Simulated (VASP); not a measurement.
# Ti in VASP: relaxation of the atoms with PBE+D3(BJ)

Aim: the relaxation of the atoms of Ti with PBE+D3(BJ).

Program: VASP 6.6.1. These are calculated values, not measurements. Logs are shortened: lines on timing, memory, paths and dates and some standing lists are left out, and cuts for length are marked.

### Step 1. The cell of the first run

The cell holds a slab with vacuum, 12 atoms: a = 5.710 Å, b = 5.710 Å, c = 20.662 Å, α = 90.00°, β = 90.00°, γ = 120.00°.

### Step 2. Relaxation of the atoms, PBE+D3(BJ)

Contents of INCAR:

```
  PREC = Accurate
  ENCUT = 520
  EDIFF = 1E-6
  ISMEAR = 0
  SIGMA = 0.1
  LREAL = False
  LASPH = True
  NELM = 60
  ALGO = Normal
  ISIF = 2
  LWAVE = False
  LCHARG = False
  LDIPOL = True
  IDIPOL = 3
  DIPOL = 0.5 0.5 0.500
  GGA = PE
  IVDW = 12
  IBRION = 2
  NSW = 90
  EDIFFG = -0.03
  KPAR = 2
```

Contents of KPOINTS:

```
Automatic mesh
0
Gamma
  4 4 1
```

Contents of POSCAR:

```
Ti
1.0
    5.7102790035      0.0000000000      0.0000000000
   -2.8551395017      4.9452466797      0.0000000000
    0.0000000000      0.0000000000     20.6624232825
Ti
12
Selective dynamics
Direct
    0.3333333333      0.1666666667      0.3871762712  F F F
    0.3333333333      0.6666666667      0.3871762712  F F F
    0.8333333333      0.1666666667      0.3871762712  F F F
    0.8333333333      0.6666666667      0.3871762712  F F F
    0.6666666667      0.3333333333      0.5000000000  T T T
    0.6666666667      0.8333333333      0.5000000000  T T T
    0.1666666667      0.3333333333      0.5000000000  T T T
    0.1666666667      0.8333333333      0.5000000000  T T T
    0.0000000000      0.5000000000      0.6128237288  T T T
    0.0000000000      0.0000000000      0.6128237288  T T T
    0.5000000000      0.5000000000      0.6128237288  T T T
    0.5000000000      0.0000000000      0.6128237288  T T T
```

Potentials or basis: VASP PAW PBE potentials, release 64 (Ti_sv).

On the command line:

```
cat potpaw_PBE.64/Ti_sv/POTCAR > POTCAR
mpirun -np 2 vasp_std > vasp.out
```

OUTCAR:

```text
PREC = Accurate
   ENCUT = 520
   EDIFF = 1E-6
   ISMEAR = 0
   LREAL = False
   LASPH = True
   NELM = 60
   ISIF = 2
   GGA = PE
   IVDW = 12
   IBRION = 2
   NSW = 90
   EDIFFG = -0.03
 IVDW          = 12

 ion  position               nearest neighbor table
   1  0.333  0.167  0.387-   7 2.86   8 2.86   5 2.86   2 2.86   2 2.86   3 2.86   3 2.86   4 2.86
                             4 2.86
   2  0.333  0.667  0.387-   8 2.86   7 2.86   6 2.86   1 2.86   1 2.86   4 2.86   4 2.86   3 2.86
                             3 2.86
   3  0.833  0.167  0.387-   5 2.86   6 2.86   7 2.86   4 2.86   4 2.86   1 2.86   1 2.86   2 2.86
                             2 2.86
   4  0.833  0.667  0.387-   6 2.86   5 2.86   8 2.86   3 2.86   3 2.86   2 2.86   2 2.86   1 2.86
                             1 2.86
   5  0.667  0.333  0.500-   3 2.86  12 2.86   9 2.86  11 2.86   4 2.86   1 2.86   6 2.86   6 2.86
                             7 2.86   7 2.86   8 2.86   8 2.86
   6  0.667  0.833  0.500-   4 2.86  11 2.86  10 2.86  12 2.86   3 2.86   2 2.86   5 2.86   5 2.86
                             8 2.86   8 2.86   7 2.86   7 2.86
   7  0.167  0.333  0.500-   1 2.86  10 2.86  11 2.86   9 2.86   2 2.86   3 2.86   8 2.86   8 2.86
                             5 2.86   5 2.86   6 2.86   6 2.86
   8  0.167  0.833  0.500-   2 2.86   9 2.86  12 2.86  10 2.86   1 2.86   4 2.86   7 2.86   7 2.86
                             6 2.86   6 2.86   5 2.86   5 2.86
   9  0.000  0.500  0.613-   8 2.86   5 2.86   7 2.86  10 2.86  10 2.86  11 2.86  11 2.86  12 2.86
[... 14 lines left out ...]
 A1 = (   5.7102790035,   0.0000000000,   0.0000000000)
 A2 = (  -2.8551395017,   4.9452466797,   0.0000000000)
 A3 = (   0.0000000000,   0.0000000000,  20.6624232825)

Analysis of symmetry for initial positions (statically):
=====================================================================
 Subroutine PRICEL returns following result:

  LATTYP: Found a hexagonal cell.
 ALAT       =     2.8551395018
 C/A-ratio  =     7.2369224936
[... 12 lines left out ...]
 Subroutine GETGRP returns: Found 12 space group operations
 (whereof  6 operations were pure point group operations)
 out of a pool of 24 trial point group operations.

The static configuration has the point symmetry C_3v.
 The point group associated with its full space group is D_3d.

Analysis of symmetry for dynamics (positions and initial velocities):
=====================================================================
 Subroutine PRICEL returns following result:

  LATTYP: Found a hexagonal cell.
 ALAT       =     2.8551395018
 C/A-ratio  =     7.2369224936
[... 12 lines left out ...]
 Subroutine GETGRP returns: Found 12 space group operations
 (whereof  6 operations were pure point group operations)
 out of a pool of 24 trial point group operations.

The dynamic configuration has the point symmetry C_3v.
 The point group associated with its full space group is D_3d.

Analysis of constrained symmetry for selective dynamics:
=====================================================================
 Subroutine PRICEL returns following result:

  LATTYP: Found a hexagonal cell.
 ALAT       =     2.8551395018
 C/A-ratio  =     7.2369224936
[... 12 lines left out ...]
 Subroutine GETGRP returns: Found  6 space group operations
 (whereof  6 operations were pure point group operations)
 out of a pool of 24 trial point group operations.

The constrained configuration has the point symmetry C_3v.

 Subroutine INISYM returns: Found  6 space group operations
 (whereof  6 operations are pure point group operations),
 and found     4 'primitive' translations

----------------------------------------------------------------------------------------

                                     Primitive cell

  volume of cell :     145.8702

  direct lattice vectors                    reciprocal lattice vectors
     2.855139502  0.000000000  0.000000000     0.350245583  0.202214382  0.000000000
    -1.427569751  2.472623340  0.000000000     0.000000000  0.404428764  0.000000000
     0.000000000  0.000000000 20.662423283     0.000000000  0.000000000  0.048397034

  length of vectors
     2.855139502  2.855139502 20.662423283     0.404428764  0.404428764  0.048397034

  position of ions in fractional coordinates (direct lattice)
     0.666666667  0.333333333  0.387176271
     0.333333333  0.666666667  0.500000000
     0.000000000  0.000000000  0.612823729

  ion indices of the primitive-cell ions
   primitive index   ion index
                 1           1
                 2           7
[... 42 lines left out ...]
 SYSTEM =  unknown system
   PREC   = accura    normal or accurate (medium, high low for compatibility)
   ISTART =      0    job   : 0-new  1-cont  2-samecut
   ICHARG =      2    charge: 1-file 2-atom 10-const
   ISPIN  =      1    spin polarized calculation?
   LNONCOLLINEAR =      F non collinear calculations
   LSORBIT =      F    spin-orbit coupling
   LASPH  =      T    aspherical Exc in radial PAW
   ENCUT  =  520.0 eV  38.22 Ry    6.18 a.u.  10.62 10.62 38.42*2*pi/ulx,y,z
   NELM   =     60;   NELMIN=  2; NELMDL= -5     # of ELM steps
   EDIFF  = 0.1E-05   stopping-criterion for ELM
   LREAL  =      F    real-space projection
   EDIFFG = -.3E-01   stopping-criterion for IOM
   NSW    =     90    number of steps for IOM
   IBRION =      2    ionic relax: 0-MD 1-quasi-New 2-CG
   NFREE  =      1    steps in history (QN), initial steepest desc. (CG)
   ISIF   =      2    stress and relaxation
   ISYM   =      2    0-nonsym 1-usesym 2-fastsym
   POTIM  = 0.5000    time-step for ionic-motion
   TEBEG  =    0.0;   TEEND  =   0.0 temperature during run
   PSTRESS=    0.0 pullay stress
   NELECT =     144.0000    total number of electrons
   NUPDOWN=      -1.0000    fix difference up-down
   EMIN   =  10.00;   EMAX   =-10.00  energy-range for DOS
   EFERMI =   0.00;   METHOD = LEGACY
   ISMEAR =     0;   SIGMA  =   0.10  broadening in eV -4-tet -1-fermi 0-gaus
   EFERMI_NEDOS =   21; number of points for ismear=-14 and -15
   IALGO  =     38    algorithm
   IMIX   =      4    mixing-type and parameters
     AMIX     =   0.40;   BMIX     =  1.00
     AMIX_MAG =   1.60;   BMIX_MAG =  1.00
  volume/ion in A,a.u.               =      48.62       328.13
  Fermi-wavevector in a.u.,A,eV,Ry     =   1.026881  1.940524 14.347136  1.054485
  Thomas-Fermi vector in A             =   2.160797
   LORBIT       =      0    0 simple, 1 ext, 2 COOP (PROOUT), +10 PAW based schemes
   GGA     = PE    functional components
   LHFCALC =     F    Hartree Fock is set to
   AEXX    =    0.0000 exact exchange contribution
   IVDW    =    12    specifies the selected vdW correction
   LEPSILON=     F    determine dielectric tensor
   LRPA    =     F    only Hartree local field effects (RPA)
 conjugate gradient relaxation of ions
 non-spin polarized calculation
 Gauss-broadening in eV      SIGMA  =   0.10
  energy-cutoff  :      520.00
  volume of cell :      583.48
 maximum number of plane-waves:     15737
   NGX = 21   NGY = 21   NGZ = 77

--------------------------------------- Ionic step        1  -------------------------------------------

 number of electron     143.9999949 magnetization

 Free energy of the ion-electron system (eV)
  ---------------------------------------------------
  ext. energy  EPLUGINS =         0.00000000
  ---------------------------------------------------
  free energy    TOTEN  =       -86.55214942 eV

  energy without entropy =      -86.43460856  energy(sigma->0) =      -86.49337899

------------------------ aborting loop because EDIFF is reached ----------------------------------------

 Edisp (eV)   -5.06563

 E8    (eV) :    -2.5118
[... 135 lines left out ...]
  FREE ENERGIE OF THE ION-ELECTRON SYSTEM (eV)
  ---------------------------------------------------
  free  energy   TOTEN  =       -91.6840221729 eV

  energy  without entropy=      -91.5639978708  energy(sigma->0) =      -91.62401002

[... ionic steps 4 to 7 ...]

--------------------------------------- Ionic step        8  -------------------------------------------

 number of electron     143.9999949 magnetization

------------------------ aborting loop because EDIFF is reached ----------------------------------------

 vacuum level on the upper side and lower side of the slab       (xc-potential included)         0.002        -0.045

 Edisp (eV)   -5.16654

 E8    (eV) :    -2.5663

  FORCE on cell =-STRESS in cart. coord.  units (eV):
  Direction    XX          YY          ZZ          XY          YZ          ZX
  --------------------------------------------------------------------------------------
  -------------------------------------------------------------------------------------
  Total      -1.42096    -1.42096    -0.42624    -0.00000     0.00000     0.00000
  in kB      -3.90180    -3.90180    -1.17041    -0.00000     0.00000     0.00000
  external pressure =       -2.99 kB  Pullay stress =        0.00 kB
[... 77 lines left out ...]
  FREE ENERGIE OF THE ION-ELECTRON SYSTEM (eV)
  ---------------------------------------------------
  free  energy   TOTEN  =       -91.7524870865 eV

  energy  without entropy=      -91.6414035901  energy(sigma->0) =      -91.69694534

 dipolmoment           0.000000      0.000000     -0.000209 electrons x Angstroem

--------------------------------------- Ionic step       10  -------------------------------------------

 number of electron     143.9999950 magnetization

 dipolmoment           0.000000      0.000000      0.000332 electrons x Angstroem

 Free energy of the ion-electron system (eV)
  ---------------------------------------------------
  ext. energy  EPLUGINS =         0.00000000
  ---------------------------------------------------
  free energy    TOTEN  =       -86.58308000 eV

  energy without entropy =      -86.47236008  energy(sigma->0) =      -86.52772004

 E-fermi :   0.1122     XC(G=0):  -4.9315

 val. band max:        0.0813864876   @ k =   0.5000   0.0000   0.0000
 cond. band min:       0.1554326679   @ k =   0.2500   0.0000   0.0000
 fundamental gap:      0.0740461803
 Fermi energy:         0.1122133018

 k-point     1 :       0.0000    0.0000    0.0000
  band No.  band energies     occupation
      1     -56.7137      2.00000
      2     -56.6981      2.00000
      3     -56.5993      2.00000
      4     -56.5993      2.00000
      5     -56.5993      2.00000
      6     -56.5976      2.00000
[... 337 lines left out ...]
     83       1.0280      0.00000
     84       1.0280      0.00000
 [bands above 84 left out]

------------------------ aborting loop because EDIFF is reached ----------------------------------------

 vacuum level on the upper side and lower side of the slab       (xc-potential included)        -0.004        -0.006

 Edisp (eV)   -5.16994

 E8    (eV) :    -2.5682

  FORCE on cell =-STRESS in cart. coord.  units (eV):
  Direction    XX          YY          ZZ          XY          YZ          ZX
  --------------------------------------------------------------------------------------
  -------------------------------------------------------------------------------------
  Total      -1.33034    -1.33034    -0.18034    -0.00000    -0.00000     0.00000
  in kB      -3.65297    -3.65297    -0.49520    -0.00000    -0.00000     0.00000
  external pressure =       -2.60 kB  Pullay stress =        0.00 kB
[... 27 lines left out ...]
  FREE ENERGIE OF THE ION-ELECTRON SYSTEM (eV)
  ---------------------------------------------------
  free  energy   TOTEN  =       -91.7530239325 eV

  energy  without entropy=      -91.6423040145  energy(sigma->0) =      -91.69766397

 reached required accuracy - stopping structural energy minimisation

 vacuum level on the upper side and lower side of the slab         4.743         4.742
```

It took 55 min on 2 MPI ranks of Intel Xeon Platinum 8259CL at 2.50GHz (Skylake/Cascade Lake), shared host; peak memory 0.71 GiB.

Results:

| Quantity | Value |
| --- | --- |
| Free energy | -91.7530 eV |
| Energy gained by relaxing | 11.3 meV/atom |
| Ionic steps | 10 |
| Band gap on the k mesh | zero (bands 72 and 73 overlap by 0.75 eV) |
| Dispersion energy per atom | -0.431 eV |

The path:
```csv
step,energy change (eV),largest force on free atoms (eV/Å),pressure (GPa)
1,0.0000,0.3478,-1.34
2,-0.0218,0.3007,-1.25
3,-0.0662,0.1869,-0.95
4,-0.0351,0.5889,-0.24
5,-0.0756,0.2903,-0.75
6,-0.1009,0.2213,-0.65
7,-0.1342,0.0323,-0.35
8,-0.1347,0.0336,-0.30
9,-0.1347,0.0338,-0.31
10,-0.1352,0.0045,-0.26
```

Final structure:
```
CELL_PARAMETERS angstrom
5.71028 0.00000 0.00000
-2.85514 4.94525 0.00000
0.00000 0.00000 20.66242
ATOMIC_POSITIONS crystal
Ti 0.33333 0.16667 0.38718
Ti 0.33333 0.66667 0.38718
Ti 0.83333 0.16667 0.38718
Ti 0.83333 0.66667 0.38718
Ti 0.66667 0.33333 0.49564
Ti 0.66667 0.83333 0.49564
Ti 0.16667 0.33333 0.49564
Ti 0.16667 0.83333 0.49564
Ti 0.00000 0.50000 0.60413
Ti 0.00000 0.00000 0.60413
Ti 0.50000 0.50000 0.60413
Ti 0.50000 0.00000 0.60413
```

The gap in the log of VASP goes by the Fermi energy; the results here count the filled bands.